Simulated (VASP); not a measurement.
# P3C (Im-3m) in VASP: single point with PBE+D3(BJ)

Aim: the single point of P3C with PBE+D3(BJ).

Everything below comes from runs of VASP 6.6.1. Logs are shortened: lines on timing, memory, paths and dates and some standing lists are left out, and cuts for length are marked.

## 1. The cell of the first run

The structure is cubic, space group Im-3m (No. 229). The conventional cell has a = 4.511 Å, b = 4.511 Å, c = 4.511 Å, α = 90.00°, β = 90.00°, γ = 90.00°. P (site symmetry 4/mmm) has 4 P at 2.26 Å and 2 C at 2.26 Å within 3.0 Å. Within 3.0 Å of C (site symmetry m-3m) lie 6 P at 2.26 Å.

The cell was generated, and may not be a known phase.

## 2. Single point, PBE+D3(BJ)

INCAR

```
PREC = Accurate ; ENCUT = 600
EDIFF = 1E-6 ; ISMEAR = 0
SIGMA = 0.1 ; LREAL = F
LASPH = T ; NELM = 120
ALGO = Normal ; ISIF = 2
LWAVE = F ; LCHARG = T
GGA = PE ; IVDW = 12
LELF = T ; LVHAR = T
NBANDS = 18 ; GGA_COMPAT = F
```

KPOINTS

```
regular mesh
0
Gamma
  14 14 14
```

POSCAR

```
P3C
1.0
   -2.2552641477      2.2552641477      2.2552641477
    2.2552641477     -2.2552641477      2.2552641477
    2.2552641477      2.2552641477     -2.2552641477
P C
3 1
Direct
    0.0000000000      0.5000000000      0.5000000000
    0.5000000000      0.0000000000      0.5000000000
    0.5000000000      0.5000000000      0.0000000000
    0.0000000000      0.0000000000      0.0000000000
```

Potentials or basis: VASP PAW PBE potentials, release 64 (P, C).

Launch:

```console
$ cat potpaw_PBE.64/P/POTCAR potpaw_PBE.64/C/POTCAR > POTCAR
$ mpirun -np 1 vasp_std > vasp.out
```

OUTCAR:

```text
PREC = Accurate
   ENCUT = 600
   EDIFF = 1E-6
   ISMEAR = 0
   LREAL = F
   LASPH = T
   NELM = 120
   ISIF = 2
   GGA = PE
   IVDW = 12
 IVDW          = 12

 ion  position               nearest neighbor table
   1  0.000  0.500  0.500-   2 2.26   3 2.26   4 2.26   4 2.26   3 2.26   2 2.26
   2  0.500  0.000  0.500-   1 2.26   3 2.26   4 2.26   3 2.26   4 2.26   1 2.26
   3  0.500  0.500  0.000-   1 2.26   2 2.26   4 2.26   2 2.26   1 2.26   4 2.26
   4  0.000  0.000  0.000-   1 2.26   2 2.26   3 2.26   1 2.26   2 2.26   3 2.26

  LATTYP: Found a body centered cubic cell.
 ALAT       =     4.5105282954

  Lattice vectors:

 A1 = (  -2.2552641477,   2.2552641477,   2.2552641477)
 A2 = (   2.2552641477,  -2.2552641477,   2.2552641477)
 A3 = (   2.2552641477,   2.2552641477,  -2.2552641477)

Analysis of symmetry for initial positions (statically):
=====================================================================
 Subroutine PRICEL returns:
 Original cell was already a primitive cell.

 Routine SETGRP: Setting up the symmetry group for a
 body centered cubic supercell.

 Subroutine GETGRP returns: Found 48 space group operations
 (whereof 48 operations were pure point group operations)
 out of a pool of 48 trial point group operations.

The static configuration has the point symmetry O_h .

Analysis of symmetry for dynamics (positions and initial velocities):
=====================================================================
 Subroutine PRICEL returns:
 Original cell was already a primitive cell.

 Routine SETGRP: Setting up the symmetry group for a
 body centered cubic supercell.

 Subroutine GETGRP returns: Found 48 space group operations
 (whereof 48 operations were pure point group operations)
 out of a pool of 48 trial point group operations.

The dynamic configuration has the point symmetry O_h .

 Subroutine INISYM returns: Found 48 space group operations
 (whereof 48 operations are pure point group operations),
 and found     1 'primitive' translations

----------------------------------------------------------------------------------------

                                     Primitive cell

  volume of cell :      45.8830

  direct lattice vectors                    reciprocal lattice vectors
    -2.255264148  2.255264148  2.255264148     0.000000000  0.221703520  0.221703520
     2.255264148 -2.255264148  2.255264148     0.221703520  0.000000000  0.221703520
     2.255264148  2.255264148 -2.255264148     0.221703520  0.221703520  0.000000000

  length of vectors
     3.906232088  3.906232088  3.906232088     0.313536125  0.313536125  0.313536125

  position of ions in fractional coordinates (direct lattice)
     0.000000000  0.500000000  0.500000000
     0.500000000  0.000000000  0.500000000
     0.500000000  0.500000000  0.000000000
     0.000000000  0.000000000  0.000000000

  ion indices of the primitive-cell ions
   primitive index   ion index
                 1           1
                 2           2
                 3           3
                 4           4

----------------------------------------------------------------------------------------

 KPOINTS: regular mesh

Automatic generation of k-mesh.
 Grid dimensions read from file:
 generate k-points for:   14   14   14

 Generating k-lattice:

  Cartesian coordinates                     Fractional coordinates (reciprocal lattice)
     0.000000000  0.015835966  0.015835966     0.071428571  0.000000000  0.000000000
     0.015835966  0.000000000  0.015835966     0.000000000  0.071428571  0.000000000
     0.015835966  0.015835966  0.000000000     0.000000000  0.000000000  0.071428571

  Length of vectors
     0.022395437  0.022395437  0.022395437

  Shift w.r.t. Gamma in fractional coordinates (k-lattice)
     0.000000000  0.000000000  0.000000000

 Subroutine IBZKPT returns following result:
 ===========================================

 Found    104 irreducible k-points:

 Following reciprocal coordinates:
            Coordinates               Weight
  0.000000  0.000000  0.000000      1.000000
  0.071429  0.000000  0.000000     12.000000
  0.142857  0.000000  0.000000     12.000000
  0.214286  0.000000  0.000000     12.000000
  0.285714  0.000000  0.000000     12.000000
  0.357143  0.000000  0.000000     12.000000
[... 16 lines left out ...]
  0.285714  0.285714  0.000000     24.000000
  0.357143  0.285714  0.000000     24.000000
 [... further k-points ...]
   k-points           NKPTS =    104   k-points in BZ     NKDIM =    104   number of bands    NBANDS=     18
   number of dos      NEDOS =    301   number of ions     NIONS =      4
   total plane-waves  NPLWV =  32768
   dimension x,y,z NGX =    32 NGY =   32 NGZ =   32
   dimension x,y,z NGXF=    64 NGYF=   64 NGZF=   64
   ions per type =               3   1
   NGX,Y,Z   is equivalent  to a cutoff of  13.62, 13.62, 13.62 a.u.
   NGXF,Y,Z  is equivalent  to a cutoff of  27.24, 27.24, 27.24 a.u.
 SYSTEM =  unknown system
   PREC   = accura    normal or accurate (medium, high low for compatibility)
   ISTART =      0    job   : 0-new  1-cont  2-samecut
   ICHARG =      2    charge: 1-file 2-atom 10-const
   ISPIN  =      1    spin polarized calculation?
   LNONCOLLINEAR =      F non collinear calculations
   LSORBIT =      F    spin-orbit coupling
   LASPH  =      T    aspherical Exc in radial PAW
   ENCUT  =  600.0 eV  44.10 Ry    6.64 a.u.   7.80  7.80  7.80*2*pi/ulx,y,z
   NELM   =    120;   NELMIN=  2; NELMDL= -5     # of ELM steps
   EDIFF  = 0.1E-05   stopping-criterion for ELM
   LREAL  =      F    real-space projection
   EDIFFG = 0.1E-04   stopping-criterion for IOM
   NSW    =      0    number of steps for IOM
   IBRION =     -1    ionic relax: 0-MD 1-quasi-New 2-CG
   NFREE  =      0    steps in history (QN), initial steepest desc. (CG)
   ISIF   =      2    stress and relaxation
   ISYM   =      2    0-nonsym 1-usesym 2-fastsym
   POTIM  = 0.5000    time-step for ionic-motion
   TEBEG  =    0.0;   TEEND  =   0.0 temperature during run
   PSTRESS=    0.0 pullay stress
   NELECT =      19.0000    total number of electrons
   NUPDOWN=      -1.0000    fix difference up-down
   EMIN   =  10.00;   EMAX   =-10.00  energy-range for DOS
   EFERMI =   0.00;   METHOD = LEGACY
   ISMEAR =     0;   SIGMA  =   0.10  broadening in eV -4-tet -1-fermi 0-gaus
   EFERMI_NEDOS =   21; number of points for ismear=-14 and -15
   IALGO  =     38    algorithm
   IMIX   =      4    mixing-type and parameters
     AMIX     =   0.40;   BMIX     =  1.00
     AMIX_MAG =   1.60;   BMIX_MAG =  1.00
  volume/ion in A,a.u.               =      11.47        77.41
  Fermi-wavevector in a.u.,A,eV,Ry     =   1.220231  2.305902 20.258571  1.488963
  Thomas-Fermi vector in A             =   2.355455
   LORBIT       =      0    0 simple, 1 ext, 2 COOP (PROOUT), +10 PAW based schemes
   GGA     = PE    functional components
   LHFCALC =     F    Hartree Fock is set to
   AEXX    =    0.0000 exact exchange contribution
   IVDW    =    12    specifies the selected vdW correction
   LEPSILON=     F    determine dielectric tensor
   LRPA    =     F    only Hartree local field effects (RPA)
 non-spin polarized calculation
 Gauss-broadening in eV      SIGMA  =   0.10
  energy-cutoff  :      600.00
  volume of cell :       45.88
 maximum number of plane-waves:      1566
   NGX = 15   NGY = 15   NGZ = 15

 number of electron      18.9999997 magnetization

 Free energy of the ion-electron system (eV)
  ---------------------------------------------------
  ext. energy  EPLUGINS =         0.00000000
  ---------------------------------------------------
  free energy    TOTEN  =       -21.70733652 eV

  energy without entropy =      -21.70149568  energy(sigma->0) =      -21.70441610

 E-fermi :  10.8496     XC(G=0): -11.9345

 val. band max:       10.8448882414   @ k =  -0.2143   0.2143   0.1429
 cond. band min:      10.8609747556   @ k =  -0.2143   0.2857   0.1429
 fundamental gap:      0.0160865143
 Fermi energy:        10.8495995356

 k-point     1 :       0.0000    0.0000    0.0000
  band No.  band energies     occupation
      1      -7.1902      2.00000
      2       3.4445      2.00000
      3       4.3352      2.00000
      4       4.3352      2.00000
      5       4.6559      2.00000
      6       4.6559      2.00000
[... 10 lines left out ...]
     17      19.5391      0.00000
     18      19.5391      0.00000

 k-point     2 :       0.0714    0.0000    0.0000
  band No.  band energies     occupation
      1      -7.1224      2.00000
      2       3.1044      2.00000
      3       3.3897      2.00000
      4       3.7632      2.00000
      5       4.5866      2.00000
      6       5.0838      2.00000
[... 10 lines left out ...]
     17      19.8007      0.00000
     18      20.1503      0.00000

 k-point     3 :       0.1429    0.0000    0.0000
  band No.  band energies     occupation
      1      -6.9192      2.00000
      2       1.9289      2.00000
      3       2.8048      2.00000
      4       3.0967      2.00000
      5       4.4050      2.00000
      6       5.4460      2.00000
[... 10 lines left out ...]
     17      20.1768      0.00000
     18      20.7180      0.00000

 k-point     4 :       0.2143    0.0000    0.0000
  band No.  band energies     occupation
      1      -6.5817      2.00000
      2       0.6301      2.00000
      3       2.3254      2.00000
      4       2.5241      2.00000
      5       4.1690      2.00000
      6       5.3061      2.00000
[... 375 lines left out ...]
      4       1.4680      2.00000
      5       4.9221      2.00000
      6       6.5523      2.00000
[... 10 lines left out ...]
     17      18.9844      0.00000
     18      20.1811      0.00000

 k-point    23 :       0.2857    0.2857    0.0000
  band No.  band energies     occupation
      1      -4.0223      2.00000
      2      -2.3943      2.00000
      3      -1.8311      2.00000
      4       1.4304      2.00000
      5       5.6045      2.00000
      6       5.7915      2.00000
[... 10 lines left out ...]
     17      18.8622      0.00000
     18      21.0691      0.00000

 k-point    24 :       0.3571    0.2857    0.0000
  band No.  band energies     occupation
      1      -3.3757      2.00000
      2      -3.0067      2.00000
      3      -2.0419      2.00000
      4       1.3798      2.00000
      5       5.6408      2.00000
      6       6.4501      2.00000
[... 10 lines left out ...]
     17      20.0653      0.00000
     18      20.2998      0.00000

 [... further k-points ...]

------------------------ aborting loop because EDIFF is reached ----------------------------------------

 Edisp (eV)   -1.76230

 E8    (eV) :    -0.6467

  FORCE on cell =-STRESS in cart. coord.  units (eV):
  Direction    XX          YY          ZZ          XY          YZ          ZX
  --------------------------------------------------------------------------------------
  -------------------------------------------------------------------------------------
  Total      -0.11182    -0.11182    -0.11182     0.00000    -0.00000    -0.00000
  in kB      -3.90476    -3.90476    -3.90476     0.00000    -0.00000    -0.00000
  external pressure =       -3.90 kB  Pullay stress =        0.00 kB

 VOLUME and BASIS-vectors are now :
 -----------------------------------------------------------------------------
  energy-cutoff  :      600.00
  volume of cell :       45.88
      direct lattice vectors                 reciprocal lattice vectors
    -2.255264148  2.255264148  2.255264148     0.000000000  0.221703520  0.221703520
     2.255264148 -2.255264148  2.255264148     0.221703520  0.000000000  0.221703520
     2.255264148  2.255264148 -2.255264148     0.221703520  0.221703520  0.000000000

 POSITION                                       TOTAL-FORCE (eV/Angst)
 -----------------------------------------------------------------------------------
      2.25526      0.00000      0.00000         0.000000     -0.000000     -0.000000
      0.00000      2.25526      0.00000         0.000000     -0.000000      0.000000
      0.00000      0.00000      2.25526        -0.000000      0.000000     -0.000000
      0.00000      0.00000      0.00000         0.000000      0.000000      0.000000
 -----------------------------------------------------------------------------------
    total drift:                               -0.000000     -0.000000      0.000000

  FREE ENERGIE OF THE ION-ELECTRON SYSTEM (eV)
  ---------------------------------------------------
  free  energy   TOTEN  =       -23.4696408862 eV

  energy  without entropy=      -23.4638000530  energy(sigma->0) =      -23.46672047
```

Run time: 95 s. Hardware: 1 thread of Intel Xeon 8481C, shared host; peak memory 0.23 GiB.

Results:

| Item | Value |
| --- | --- |
| Free energy | -23.4696 eV |
| Pressure | -0.4 GPa |
| Band gap on the k mesh | zero (an odd number of electrons rules out a gap without spin polarisation) |
| Dispersion energy per atom | -0.441 eV |

Caveat: an odd number of electrons without spin polarisation forces a metal; a magnetic or distorted state may lie lower.
